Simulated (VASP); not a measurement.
# MgGa15N15 (a cell with a defect) in VASP: single point with PBE

Aim: the single point of MgGa15N15 (a cell with a defect) with PBE.

Program: VASP 6.6.1. These are calculated values, not measurements. Logs are shortened: lines on timing, memory, paths and dates and some standing lists are left out, and cuts for length are marked.

### 1 The cell of the first run

The cell holds a defect, 31 atoms: a = 6.437 Å, b = 6.437 Å, c = 10.487 Å, α = 90.00°, β = 90.00°, γ = 120.00°.

### 2 Single point, PBE

INCAR

```
SYSTEM = MgGa15N15
PREC = Accurate ; ENCUT = 520
EDIFF = 1E-6 ; ISMEAR = -1
SIGMA = 0.01 ; LREAL = Auto
LASPH = .True. ; NELM = 80
ALGO = Normal ; ISIF = 2
LWAVE = .False. ; LCHARG = .False.
GGA = PE ; NBANDS = 157
NELECT = 270.0
```

KPOINTS

```
Automatic mesh
0
Gamma
  2 2 2
  0.5 0.5 0.5
```

POSCAR

```
MgGa15N15
1.0
    6.4372426918      0.0000000000      0.0000000000
   -3.2186213459      5.5748157015      0.0000000000
    0.0000000000      0.0000000000     10.4870679887
Ga N Mg
15 15 1
Direct
    0.3366000318      0.1671135678      0.2044621871
    0.1326860221      0.3528080938      0.5124649941
    0.3385280520      0.1686544848      0.7539971970
    0.1637881852      0.3386962789      0.9957075926
    0.3388919493      0.6685354406      0.2476709775
    0.1359364718      0.7835155677      0.5127689766
    0.3424341083      0.6700169405      0.7528561256
    0.1632840614      0.8295163057      0.9952502095
    0.8365592742      0.1636126942      0.2480366229
    0.8278397661      0.1638317735      0.7531361297
    0.6729520719      0.3397813961      0.9959941690
    0.8367391077      0.6734985235      0.2483972936
    0.6730498334      0.8392324954      0.5042584254
    0.8286755681      0.6636783812      0.7532292806
    0.6667976313      0.8362742639      1.0007010602
    0.1687226397      0.3371328876      0.1887002431
    0.3330290055      0.1687594112      0.9435805935
    0.1675380603      0.3323587295      0.6907523000
    0.3388777806      0.6693924469      0.4390567317
    0.1672762912      0.8291853900      0.1886011158
    0.3350598994      0.6697073560      0.9384616243
    0.1689412555      0.8348975494      0.6913544266
    0.8351913934      0.1609588566      0.4348668020
    0.6752673012      0.3386163754      0.1915439696
    0.8328447175      0.1678905530      0.9399692772
    0.6650577634      0.3326343137      0.6927838671
    0.8414080709      0.6854329529      0.4345535609
    0.6677502568      0.8343137948      0.1883418010
    0.8328033881      0.6706106113      0.9399211780
    0.6698939867      0.8348353750      0.6897174436
    0.6766059331      0.3429543438      0.5018762689
```

Potentials or basis: VASP PAW PBE potentials, release 64 (Ga_d, N, Mg).

The run is started by

```
$ cat potpaw_PBE.64/Ga_d/POTCAR potpaw_PBE.64/N/POTCAR potpaw_PBE.64/Mg/POTCAR > POTCAR
$ mpirun -np 1 vasp_std > vasp.out
```

OUTCAR:

```text
SYSTEM = MgGa15N15
   PREC = Accurate
   ENCUT = 520
   EDIFF = 1E-6
   ISMEAR = -1
   LREAL = Auto
   LASPH = .True.
   NELM = 80
   ISIF = 2
   GGA = PE
   NELECT = 270.0

 ion  position               nearest neighbor table
   1  0.337  0.167  0.204-  16 1.89  20 1.89  24 1.89  11 2.88   8 2.89   4 2.91
   2  0.133  0.353  0.512-  23 1.87  18 1.90  19 1.95   6 2.76  31 2.91
   3  0.339  0.169  0.754-  26 1.93  22 1.97  18 1.98  17 1.99  31 3.25
   4  0.164  0.339  0.996-  25 1.94  21 1.94  17 1.97  16 2.02   1 2.91
   5  0.339  0.669  0.248-  28 1.94  16 1.95  20 1.95  19 2.01
   6  0.136  0.784  0.513-  27 1.86  22 1.90  19 1.95   2 2.76  31 2.90
   7  0.342  0.670  0.753-  30 1.94  21 1.95  18 1.99  22 1.99
   8  0.163  0.830  0.995-  29 1.93  21 1.94  17 1.97  20 2.03   1 2.89
   9  0.837  0.164  0.248-  28 1.94  16 1.95  23 1.96  24 1.97  31 3.27
  10  0.828  0.164  0.753-  30 1.95  26 1.95  25 1.96  18 2.00  31 3.22
  11  0.673  0.340  0.996-  29 1.94  25 1.94  17 1.97  24 2.05   1 2.88
  12  0.837  0.673  0.248-  28 1.94  20 1.95  27 1.95  24 1.96  31 3.23
  13  0.673  0.839  0.504-  23 1.94  27 1.94  30 1.95  19 1.98  31 3.21  31 3.23
  14  0.829  0.664  0.753-  26 1.95  30 1.96  29 1.96  22 2.00  31 3.19
  15  0.667  0.836  0.001-  25 1.96  29 1.96  21 1.96  28 1.97
  16  0.169  0.337  0.189-   1 1.89   5 1.95   9 1.95   4 2.02
  17  0.333  0.169  0.944-   8 1.97   4 1.97  11 1.97   3 1.99
  18  0.168  0.332  0.691-   2 1.90   3 1.98   7 1.99  10 2.00
  19  0.339  0.669  0.439-   2 1.95   6 1.95  13 1.98   5 2.01
  20  0.167  0.829  0.189-   1 1.89  12 1.95   5 1.95   8 2.03
[... 8 lines left out ...]
  29  0.833  0.671  0.940-   8 1.93  11 1.94  15 1.96  14 1.96
  30  0.670  0.835  0.690-   7 1.94  13 1.95  10 1.95  14 1.96
  31  0.677  0.343  0.502-  26 2.00  23 2.03  27 2.04   6 2.90   2 2.91  14 3.19  13 3.21  10 3.22
                            13 3.23  12 3.23   3 3.25   9 3.27

  LATTYP: Found a hexagonal cell.
 ALAT       =     6.4372426918
 C/A-ratio  =     1.6291242215

  Lattice vectors:

 A1 = (   6.4372426918,   0.0000000000,   0.0000000000)
 A2 = (  -3.2186213459,   5.5748157015,   0.0000000000)
 A3 = (   0.0000000000,   0.0000000000,  10.4870679887)

Analysis of symmetry for initial positions (statically):
=====================================================================
 Subroutine PRICEL returns:
 Original cell was already a primitive cell.

 Routine SETGRP: Setting up the symmetry group for a
 hexagonal supercell.

 Subroutine GETGRP returns: Found  1 space group operations
 (whereof  1 operations were pure point group operations)
 out of a pool of 24 trial point group operations.

The static configuration has the point symmetry C_1 .

[... 164 lines left out ...]
   ISYM   =      2    0-nonsym 1-usesym 2-fastsym
   POTIM  = 0.5000    time-step for ionic-motion
   TEBEG  =    0.0;   TEEND  =   0.0 temperature during run
   PSTRESS=    0.0 pullay stress
   NELECT =     270.0000    total number of electrons
   NUPDOWN=      -1.0000    fix difference up-down
   EMIN   =  10.00;   EMAX   =-10.00  energy-range for DOS
   EFERMI =   0.00;   METHOD = LEGACY
   ISMEAR =    -1;   SIGMA  =   0.01  broadening in eV -4-tet -1-fermi 0-gaus
   EFERMI_NEDOS =   21; number of points for ismear=-14 and -15
   IALGO  =     38    algorithm
   IMIX   =      4    mixing-type and parameters
     AMIX     =   0.40;   BMIX     =  1.00
     AMIX_MAG =   1.60;   BMIX_MAG =  1.00
  volume/ion in A,a.u.               =      12.14        81.93
  Fermi-wavevector in a.u.,A,eV,Ry     =   1.465552  2.769492 29.223177  2.147843
  Thomas-Fermi vector in A             =   2.581395
   LORBIT       =      0    0 simple, 1 ext, 2 COOP (PROOUT), +10 PAW based schemes
   GGA     = PE    functional components
   LHFCALC =     F    Hartree Fock is set to
   AEXX    =    0.0000 exact exchange contribution
   IVDW    =     0    specifies the selected vdW correction
   LEPSILON=     F    determine dielectric tensor
   LRPA    =     F    only Hartree local field effects (RPA)
 non-spin polarized calculation
  energy-cutoff  :      520.00
  volume of cell :      376.34
 maximum number of plane-waves:     10144
   NGX = 23   NGY = 23   NGZ = 39

 number of electron     270.0000049 magnetization

 Free energy of the ion-electron system (eV)
  ---------------------------------------------------
  ext. energy  EPLUGINS =         0.00000000
  ---------------------------------------------------
  free energy    TOTEN  =      -193.62367806 eV

  energy without entropy =     -193.62367806  energy(sigma->0) =     -193.62367806

 E-fermi :   4.8244     XC(G=0): -11.1760

 val. band max:        4.5355150930   @ k =   0.2500  -0.0000   0.2500
 cond. band min:       5.4236245171   @ k =   0.2500  -0.0000   0.2500
 fundamental gap:      0.8881094241
 Fermi energy:         4.8243725386

 k-point     1 :       0.2500    0.2500    0.2500
  band No.  band energies     occupation
      1     -10.7660      2.00000
      2     -10.5702      2.00000
      3     -10.5075      2.00000
      4     -10.4173      2.00000
      5     -10.3608      2.00000
      6     -10.2990      2.00000
[... 1789 lines left out ...]
    146       9.9194      0.00000
    147      10.0005      0.00000
 [bands above 147 left out]

------------------------ aborting loop because EDIFF is reached ----------------------------------------

  FORCE on cell =-STRESS in cart. coord.  units (eV):
  Direction    XX          YY          ZZ          XY          YZ          ZX
  --------------------------------------------------------------------------------------
  -------------------------------------------------------------------------------------
  Total      -10.6659138     -9.1055560    -12.0189421     -1.2241639     -0.2613087     -0.6042391
  in kB      -45.4071421    -38.7643556    -51.1672817     -5.2115352     -1.1124486     -2.5723788
  external PRESSURE =     -45.1129265 kB  Pullay stress =       0.0000000 kB

 VOLUME and BASIS-vectors are now :
 -----------------------------------------------------------------------------
  energy-cutoff  :      520.00
  volume of cell :      376.34
      direct lattice vectors                 reciprocal lattice vectors
     6.437242692  0.000000000  0.000000000     0.155346015  0.089689064  0.000000000
    -3.218621346  5.574815702  0.000000000     0.000000000  0.179378127  0.000000000
     0.000000000  0.000000000 10.487067989     0.000000000  0.000000000  0.095355537

 POSITION                                       TOTAL-FORCE (eV/Angst)
 -----------------------------------------------------------------------------------
      1.62890      0.93163      2.14421        -0.029276     -0.002199      0.078497
     -0.28142      1.96684      5.37426         0.077148     -0.070167     -0.069749
      1.63635      0.94022      7.90722        -0.018328      0.054959     -0.021542
     -0.03579      1.88817     10.44205         0.061175     -0.027021      0.065230
      0.02977      3.72696      2.59734        -0.065069      0.028567      0.116817
     -1.64678      4.36795      5.37744        -0.003554      0.131696     -0.064242
[... 23 lines left out ...]
      1.62525      4.65405      7.23311        -0.001096     -0.025148      0.021114
      3.25164      1.91191      5.26321        -0.018966      0.000104     -0.064966
 -----------------------------------------------------------------------------------
    total drift:                               -0.004567     -0.001848      0.002815

  FREE ENERGIE OF THE ION-ELECTRON SYSTEM (eV)
  ---------------------------------------------------
  free  energy   TOTEN  =      -193.6236780635 eV

  energy  without entropy=     -193.6236780635  energy(sigma->0) =     -193.62367806
```

OSZICAR:

```text
N       E                     dE             d eps       ncg     rms          rms(c)
DAV:   1     0.457956467477E+04    0.45796E+04   -0.10389E+05  3960   0.312E+03
DAV:   2     0.104399560416E+04   -0.35356E+04   -0.33616E+04  3768   0.920E+02
DAV:   3    -0.546329834999E+02   -0.10986E+04   -0.10342E+04  4613   0.314E+02
DAV:   4    -0.208829659724E+03   -0.15420E+03   -0.15080E+03  4390   0.119E+02
[... 11 lines left out ...]
DAV:  16    -0.193623669081E+03   -0.12263E-04   -0.36161E-04  4896   0.239E-01    0.319E-02
DAV:  17    -0.193623677799E+03   -0.87181E-05   -0.16487E-04  5944   0.825E-02    0.182E-02
DAV:  18    -0.193623677392E+03    0.40747E-06   -0.46962E-05  5416   0.717E-02    0.789E-03
DAV:  19    -0.193623677507E+03   -0.11553E-06   -0.13343E-05  4504   0.296E-02    0.259E-03
DAV:  20    -0.193623678064E+03   -0.55634E-06   -0.61759E-06  3600   0.199E-02
   1 F= -.19362368E+03 E0= -.19362368E+03  d E =-.192446E-13
```

stdout:

```text
POSCAR found type information on POSCAR GaN Mg
 POSCAR found :  3 types and      31 ions
 scaLAPACK will be used
 LDA part: xc-table for (Slater+PW92), standard interpolation
 POSCAR, INCAR and KPOINTS ok, starting setup
 FFT: planning ... GRIDC
 FFT: planning ... GRID_SOFT
 FFT: planning ... GRID
 WAVECAR not read
 entering main loop
 the old and the new charge density differ
 old charge density:   272.00000 new  270.00001
    0.299E+01
```

Wall time 61 min (1 thread of Intel Xeon 8259CL, shared host); peak memory 0.73 GiB.

Results:

| Item | Value |
| --- | --- |
| Free energy | -193.6237 eV |
| Largest force | 0.211 eV/Å |

Forces on the atoms (eV/Å):
```
Ga  -0.029 -0.002  0.078
Ga   0.077 -0.070 -0.070
Ga  -0.018  0.055 -0.022
Ga   0.061 -0.027  0.065
Ga  -0.065  0.029  0.117
Ga  -0.004  0.132 -0.064
Ga  -0.057  0.026  0.017
Ga   0.084  0.014  0.096
Ga  -0.023  0.038  0.174
Ga  -0.081  0.044  0.007
Ga   0.035 -0.066  0.030
Ga  -0.036  0.053  0.113
Ga   0.059 -0.009  0.003
Ga  -0.068 -0.006 -0.025
Ga   0.016 -0.013  0.068
N   -0.004 -0.029 -0.095
N   -0.008 -0.018  0.001
N    0.045  0.038 -0.016
N   -0.139 -0.097 -0.022
N    0.074  0.126 -0.153
N   -0.013 -0.031 -0.057
N    0.028 -0.032 -0.039
N    0.145  0.050 -0.065
N   -0.094 -0.112 -0.087
N    0.019  0.031 -0.027
N   -0.069 -0.027  0.149
N    0.044 -0.040  0.013
N   -0.002 -0.002 -0.093
N    0.044 -0.028 -0.056
N   -0.001 -0.025  0.021
Mg  -0.019  0.000 -0.065
```

Caveat: the k points lie up to 0.56 Å⁻¹ apart; the cell carries a net charge on a neutralising background, which shifts energy and pressure; the cell is charged against a uniform background, so pressure and absolute levels hang on convention.
